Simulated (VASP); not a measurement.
Wanted: the native input for a VASP 6.6.1 run.

```yaml
Task: single point
Functional: PBE
Potentials_or_basis: VASP PAW PBE potentials, release 64 (Ba_sv, Ti_sv, O)
Cutoff: 520 eV
k_mesh: 6 × 6 × 6
Occupations: gaussian, width 0.01 eV
Spin: no spin polarisation
Dipole_correction: no
Further_INCAR_settings: ALGO = Normal; EDIFF = 1e-06; NBANDS = 28
```

The structure of BaTiO3 lies in POSCAR:

```
BaTiO3
1.0
    4.0505518780      0.0000000000      0.0000000000
    0.0000000000      2.9470422921      2.9730569539
    0.0000000000     -2.9470422921      2.9730569539
Ba Ti O
1 1 3
Direct
    0.0000000000      0.0117178196      0.0117178196
    0.5000000000      0.5279341930      0.5279341930
    0.0000000000      0.4874475652      0.4874475652
    0.5000000000      0.4932581923      0.9765222300
    0.5000000000      0.9765222300      0.4932581923
```

These files were run (other wordings do the same):

INCAR

```
SYSTEM = BaTiO3
PREC = Accurate
ENCUT = 520
EDIFF = 1E-6
ISMEAR = 0
SIGMA = 0.01
LREAL = .FALSE.
LASPH = .TRUE.
NELM = 60
ALGO = Normal
ISIF = 2
LWAVE = .FALSE.
LCHARG = .FALSE.
GGA = PE
NBANDS = 28
```

KPOINTS

```
Automatic mesh
0
G
  6 6 6
  0 0 0
```

Potentials or basis: VASP PAW PBE potentials, release 64 (Ba_sv, Ti_sv, O).

The run is started by

```console
$ cat potpaw_PBE.64/Ba_sv/POTCAR potpaw_PBE.64/Ti_sv/POTCAR potpaw_PBE.64/O/POTCAR > POTCAR
$ mpirun -np 1 vasp_std > vasp.out
```

It gave:

```
Pressure               : -6.6 GPa
Largest force          : 0.557 eV/Å
Band gap on the k mesh : 2.20 eV (least direct gap 2.76 eV)
```

Caveat: the cell stands under tension; spin-orbit coupling is left out, which moves the levels of the heavy elements.

Run time: 60 s on 1 thread of Intel(R) Xeon(R) 6975P-C (Granite Rapids) (shared host), peak memory 0.24 GiB.
